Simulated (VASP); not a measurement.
# Ge (Fmmm) in VASP: single point with PBE

Aim: the single point of Ge with PBE.

Everything below comes from runs of VASP 6.6.1. Logs are shortened: lines on timing, memory, paths and dates and some standing lists are left out, and cuts for length are marked.

**1. The cell of the first run**

It takes space group Fmmm (No. 69, orthorhombic). Conventional cell: a = 3.342 Å, b = 5.789 Å, c = 9.112 Å, α = 90.00°, β = 90.00°, γ = 90.00°. Ge (site symmetry m2m) has 3 Ge at 1.93 Å within 2.6 Å.

**2. Single point, PBE (C replaced by Ge, lengths x 1.347, strained)**

Input file INCAR:

```
SYSTEM = Ge
PREC = Accurate
ENCUT = 520
EDIFF = 1E-6
ISMEAR = 0
SIGMA = 0.01
LREAL = .False.
LASPH = .True.
NELM = 80
ALGO = Normal
ISIF = 2
LWAVE = .False.
LCHARG = .False.
GGA = PE
NBANDS = 21
```

Input file KPOINTS:

```
regular mesh
0
Gamma
  12 12 12
  0 0 0
```

Input file POSCAR:

```
Ge
1.0
    0.0000000000      2.8945971335      4.5562346981
    1.6711637423      0.0000000000      4.5562346981
    1.6711637423      2.8945971335      0.0000000000
Ge
2
Direct
    0.1666700000      0.8333300000      0.1666700000
    0.8333300000      0.1666700000      0.8333300000
```

Potentials or basis: VASP PAW PBE potentials, release 64 (Ge_d).

On the command line:

```sh
$ cat potpaw_PBE.64/Ge_d/POTCAR > POTCAR
$ mpirun -np 1 vasp_std > vasp.out
```

OUTCAR:

```text
SYSTEM = Ge
   PREC = Accurate
   ENCUT = 520
   EDIFF = 1E-6
   ISMEAR = 0
   LREAL = .False.
   LASPH = .True.
   NELM = 80
   ISIF = 2
   GGA = PE

 ion  position               nearest neighbor table
   1  0.167  0.833  0.167-   2 1.93   2 1.93   2 1.93
   2  0.833  0.167  0.833-   1 1.93   1 1.93   1 1.93

  LATTYP: Found a face centered orthorhombic cell.
 ALAT       =     3.3423274846
 B/A-ratio  =     1.7320846906
 C/A-ratio  =     2.7263843648

  Lattice vectors:

 A1 = (   0.0000000000,   2.8945971335,   4.5562346981)
 A2 = (   1.6711637423,   0.0000000000,   4.5562346981)
 A3 = (   1.6711637423,   2.8945971335,   0.0000000000)

Analysis of symmetry for initial positions (statically):
=====================================================================
 Subroutine PRICEL returns:
 Original cell was already a primitive cell.

 Routine SETGRP: Setting up the symmetry group for a
 face centered orthorhombic supercell.

 Subroutine GETGRP returns: Found  8 space group operations
 (whereof  8 operations were pure point group operations)
 out of a pool of  8 trial point group operations.

The static configuration has the point symmetry D_2h.

Analysis of symmetry for dynamics (positions and initial velocities):
=====================================================================
 Subroutine PRICEL returns:
 Original cell was already a primitive cell.

 Routine SETGRP: Setting up the symmetry group for a
 face centered orthorhombic supercell.

 Subroutine GETGRP returns: Found  8 space group operations
 (whereof  8 operations were pure point group operations)
 out of a pool of  8 trial point group operations.

The dynamic configuration has the point symmetry D_2h.

 Subroutine INISYM returns: Found  8 space group operations
 (whereof  8 operations are pure point group operations),
 and found     1 'primitive' translations

----------------------------------------------------------------------------------------

                                     Primitive cell

  volume of cell :      44.0802

  direct lattice vectors                    reciprocal lattice vectors
     0.000000000  2.894597134  4.556234698    -0.299192705  0.172735609  0.109739738
     1.671163742  0.000000000  4.556234698     0.299192705 -0.172735609  0.109739738
     1.671163742  2.894597134  0.000000000     0.299192705  0.172735609 -0.109739738

  length of vectors
     5.397959539  4.853046762  3.342376523     0.362486793  0.362486793  0.362486793

  position of ions in fractional coordinates (direct lattice)
     0.166670000  0.833330000  0.166670000
     0.833330000  0.166670000  0.833330000

  ion indices of the primitive-cell ions
   primitive index   ion index
                 1           1
                 2           2

----------------------------------------------------------------------------------------

 KPOINTS: regular mesh

Automatic generation of k-mesh.
 Grid dimensions read from file:
 generate k-points for:   12   12   12

 Generating k-lattice:

  Cartesian coordinates                     Fractional coordinates (reciprocal lattice)
    -0.024932725  0.014394634  0.009144978     0.083333333  0.000000000  0.000000000
     0.024932725 -0.014394634  0.009144978    -0.000000000  0.083333333 -0.000000000
     0.024932725  0.014394634 -0.009144978     0.000000000 -0.000000000  0.083333333

  Length of vectors
     0.030207233  0.030207233  0.030207233

  Shift w.r.t. Gamma in fractional coordinates (k-lattice)
     0.000000000  0.000000000  0.000000000

 Subroutine IBZKPT returns following result:
 ===========================================

 Found    280 irreducible k-points:

 Following reciprocal coordinates:
            Coordinates               Weight
  0.000000  0.000000  0.000000      1.000000
  0.083333 -0.000000 -0.000000      8.000000
  0.166667 -0.000000 -0.000000      8.000000
  0.250000 -0.000000 -0.000000      8.000000
  0.333333 -0.000000 -0.000000      8.000000
  0.416667  0.000000 -0.000000      8.000000
[... 16 lines left out ...]
  0.500000  0.166667 -0.000000      8.000000
 -0.416667  0.166667  0.000000      8.000000
 [... further k-points ...]
   k-points           NKPTS =    280   k-points in BZ     NKDIM =    280   number of bands    NBANDS=     21
   number of dos      NEDOS =    301   number of ions     NIONS =      2
   total plane-waves  NPLWV =  40320
   dimension x,y,z NGX =    40 NGY =   36 NGZ =   28
   dimension x,y,z NGXF=    80 NGYF=   72 NGZF=   56
   ions per type =               2
   NGX,Y,Z   is equivalent  to a cutoff of  12.32, 12.33, 13.93 a.u.
   NGXF,Y,Z  is equivalent  to a cutoff of  24.64, 24.66, 27.85 a.u.
 SYSTEM =  Ge
   PREC   = accura    normal or accurate (medium, high low for compatibility)
   ISTART =      0    job   : 0-new  1-cont  2-samecut
   ICHARG =      2    charge: 1-file 2-atom 10-const
   ISPIN  =      1    spin polarized calculation?
   LNONCOLLINEAR =      F non collinear calculations
   LSORBIT =      F    spin-orbit coupling
   LASPH  =      T    aspherical Exc in radial PAW
   ENCUT  =  520.0 eV  38.22 Ry    6.18 a.u.  10.04  9.02  6.21*2*pi/ulx,y,z
   NELM   =     80;   NELMIN=  2; NELMDL= -5     # of ELM steps
   EDIFF  = 0.1E-05   stopping-criterion for ELM
   LREAL  =      F    real-space projection
   EDIFFG = 0.1E-04   stopping-criterion for IOM
   NSW    =      0    number of steps for IOM
   IBRION =     -1    ionic relax: 0-MD 1-quasi-New 2-CG
   NFREE  =      0    steps in history (QN), initial steepest desc. (CG)
   ISIF   =      2    stress and relaxation
   ISYM   =      2    0-nonsym 1-usesym 2-fastsym
   POTIM  = 0.5000    time-step for ionic-motion
   TEBEG  =    0.0;   TEEND  =   0.0 temperature during run
   PSTRESS=    0.0 pullay stress
   NELECT =      28.0000    total number of electrons
   NUPDOWN=      -1.0000    fix difference up-down
   EMIN   =  10.00;   EMAX   =-10.00  energy-range for DOS
   EFERMI =   0.00;   METHOD = LEGACY
   ISMEAR =     0;   SIGMA  =   0.01  broadening in eV -4-tet -1-fermi 0-gaus
   EFERMI_NEDOS =   21; number of points for ismear=-14 and -15
   IALGO  =     38    algorithm
   IMIX   =      4    mixing-type and parameters
     AMIX     =   0.40;   BMIX     =  1.00
     AMIX_MAG =   1.60;   BMIX_MAG =  1.00
  volume/ion in A,a.u.               =      22.04       148.73
  Fermi-wavevector in a.u.,A,eV,Ry     =   1.407278  2.659369 26.945389  1.980430
  Thomas-Fermi vector in A             =   2.529553
   LORBIT       =      0    0 simple, 1 ext, 2 COOP (PROOUT), +10 PAW based schemes
   GGA     = PE    functional components
   LHFCALC =     F    Hartree Fock is set to
   AEXX    =    0.0000 exact exchange contribution
   IVDW    =     0    specifies the selected vdW correction
   LEPSILON=     F    determine dielectric tensor
   LRPA    =     F    only Hartree local field effects (RPA)
 non-spin polarized calculation
 Gauss-broadening in eV      SIGMA  =   0.01
  energy-cutoff  :      520.00
  volume of cell :       44.08
 maximum number of plane-waves:      1204
   NGX = 21   NGY = 19   NGZ = 13

 number of electron      28.0000005 magnetization

 Free energy of the ion-electron system (eV)
  ---------------------------------------------------
  ext. energy  EPLUGINS =         0.00000000
  ---------------------------------------------------
  free energy    TOTEN  =        -2.51531617 eV

  energy without entropy =       -2.51529966  energy(sigma->0) =       -2.51530791

 E-fermi :   4.9016     XC(G=0):  -9.3913

 val. band max:        4.8948488411   @ k =  -0.2500   0.0833   0.3333
 cond. band min:       4.9083953134   @ k =  -0.2500   0.0833   0.3333
 fundamental gap:      0.0135464723
 Fermi energy:         4.9016220773

 k-point     1 :       0.0000    0.0000    0.0000
  band No.  band energies     occupation
      1     -20.9327      2.00000
      2     -20.7518      2.00000
      3     -20.7517      2.00000
      4     -20.5894      2.00000
      5     -20.5894      2.00000
      6     -20.2416      2.00000
[... 13 lines left out ...]
     20      14.8435      0.00000
     21      17.6417      0.00000

 k-point     2 :       0.0833   -0.0000   -0.0000
  band No.  band energies     occupation
      1     -20.9379      2.00000
      2     -20.8101      2.00000
      3     -20.7966      2.00000
      4     -20.5955      2.00000
      5     -20.5830      2.00000
      6     -20.1849      2.00000
[... 13 lines left out ...]
     20      15.5739      0.00000
     21      17.3712      0.00000

 k-point     3 :       0.1667   -0.0000   -0.0000
  band No.  band energies     occupation
      1     -20.9898      2.00000
      2     -20.9262      2.00000
      3     -20.8447      2.00000
      4     -20.6117      2.00000
      5     -20.5644      2.00000
      6     -20.0733      2.00000
[... 13 lines left out ...]
     20      16.2188      0.00000
     21      17.1788      0.00000

 k-point     4 :       0.2500   -0.0000   -0.0000
  band No.  band energies     occupation
      1     -21.0943      2.00000
      2     -21.0405      2.00000
      3     -20.8368      2.00000
      4     -20.6328      2.00000
      5     -20.5367      2.00000
      6     -19.9863      2.00000
[... 13 lines left out ...]
     20      15.4213      0.00000
     21      16.3262      0.00000

 k-point     5 :       0.3333   -0.0000   -0.0000
  band No.  band energies     occupation
      1     -21.1903      2.00000
      2     -21.1305      2.00000
      3     -20.8146      2.00000
      4     -20.6529      2.00000
      5     -20.5050      2.00000
      6     -20.0189      2.00000
[... 13 lines left out ...]
     20      16.2699      0.00000
     21      16.6988      0.00000
[... 382 lines left out ...]
     20      16.6544      0.00000
     21      16.7230      0.00000

 k-point    22 :       0.4167    0.1667   -0.0000
  band No.  band energies     occupation
      1     -21.0943      2.00000
      2     -21.0405      2.00000
      3     -20.8367      2.00000
      4     -20.6328      2.00000
      5     -20.5366      2.00000
      6     -19.9862      2.00000
[... 13 lines left out ...]
     20      15.7473      0.00000
     21      16.0920      0.00000

 k-point    23 :       0.5000    0.1667   -0.0000
  band No.  band energies     occupation
      1     -21.1902      2.00000
      2     -21.1305      2.00000
      3     -20.8145      2.00000
      4     -20.6529      2.00000
      5     -20.5049      2.00000
      6     -20.0190      2.00000
[... 13 lines left out ...]
     20      15.7359      0.00000
     21      16.2763      0.00000

 k-point    24 :      -0.4167    0.1667    0.0000
  band No.  band energies     occupation
      1     -21.2538      2.00000
      2     -21.1872      2.00000
      3     -20.7960      2.00000
      4     -20.6670      2.00000
      5     -20.4780      2.00000
      6     -20.0559      2.00000
[... 13 lines left out ...]
     20      15.6369      0.00000
     21      18.5487      0.00000

 [... further k-points ...]

------------------------ aborting loop because EDIFF is reached ----------------------------------------

  FORCE on cell =-STRESS in cart. coord.  units (eV):
  Direction    XX          YY          ZZ          XY          YZ          ZX
  --------------------------------------------------------------------------------------
  -------------------------------------------------------------------------------------
  Total       33.9454716     33.9205359     -0.0330539      0.0000000      0.0000000      0.0000000
  in kB     1233.8126385   1232.9063014     -1.2014080      0.0000000      0.0000000      0.0000000
  external PRESSURE =     821.8391773 kB  Pullay stress =       0.0000000 kB

 VOLUME and BASIS-vectors are now :
 -----------------------------------------------------------------------------
  energy-cutoff  :      520.00
  volume of cell :       44.08
      direct lattice vectors                 reciprocal lattice vectors
     0.000000000  2.894597134  4.556234698    -0.299192705  0.172735609  0.109739738
     1.671163742  0.000000000  4.556234698     0.299192705 -0.172735609  0.109739738
     1.671163742  2.894597134  0.000000000     0.299192705  0.172735609 -0.109739738

 POSITION                                       TOTAL-FORCE (eV/Angst)
 -----------------------------------------------------------------------------------
      1.67116      0.96489      4.55623         0.000000      0.008955      0.000000
      1.67116      4.82431      4.55623         0.000000     -0.008955      0.000000
 -----------------------------------------------------------------------------------
    total drift:                               -0.000000     -0.000000     -0.000000

  FREE ENERGIE OF THE ION-ELECTRON SYSTEM (eV)
  ---------------------------------------------------
  free  energy   TOTEN  =        -2.5153161669 eV

  energy  without entropy=       -2.5152996575  energy(sigma->0) =       -2.51530791
```

It took 5.6 min on 1 thread of Intel Xeon Platinum 8488C (Sapphire Rapids), shared host; peak memory 0.33 GiB.

Results:

- Free energy: -2.5153 eV
- Pressure: 82.2 GPa
- Largest force: 0.009 eV/Å
- Band gap on the k mesh: 0.01 eV

Forces in eV/Å, atoms in the order of the input:
```
Ge   0.000  0.009  0.000
Ge   0.000 -0.009  0.000
```

Stress tensor (GPa, compression positive):
```
123.38   0.00   0.00
  0.00 123.29   0.00
  0.00   0.00  -0.12
```

Levels at points of the mesh, in eV from the valence-band top:
| k point | band 11 | band 12 | band 13 | band 14 | band 15 | band 16 | band 17 | band 18 |
| --- | --- | --- | --- | --- | --- | --- | --- | --- |
| (0.00, 0.00, 0.00) | -15.19 | -4.51 | -0.27 | -0.24 | 1.84 | 5.15 | 5.23 | 5.68 |
| (0.50, 0.00, 0.00) | -11.55 | -9.87 | -3.39 | -1.59 | 0.81 | 2.47 | 7.46 | 7.98 |
| (0.50, 0.50, 0.00) | -15.10 | -5.65 | -0.28 | -0.26 | 5.13 | 5.18 | 5.59 | 7.04 |
| (0.50, 0.00, 0.50) | -11.59 | -9.91 | -3.37 | -1.03 | 1.52 | 2.57 | 5.80 | 6.36 |
| (0.00, 0.50, 0.50) | -11.51 | -9.83 | -3.42 | -2.06 | 0.31 | 2.39 | 9.18 | 11.08 |

Caveat: the cell differs from its parent crystal (C replaced by Ge, lengths x 1.347, strained); the stress differs along the axes, from -0 to 123 GPa.
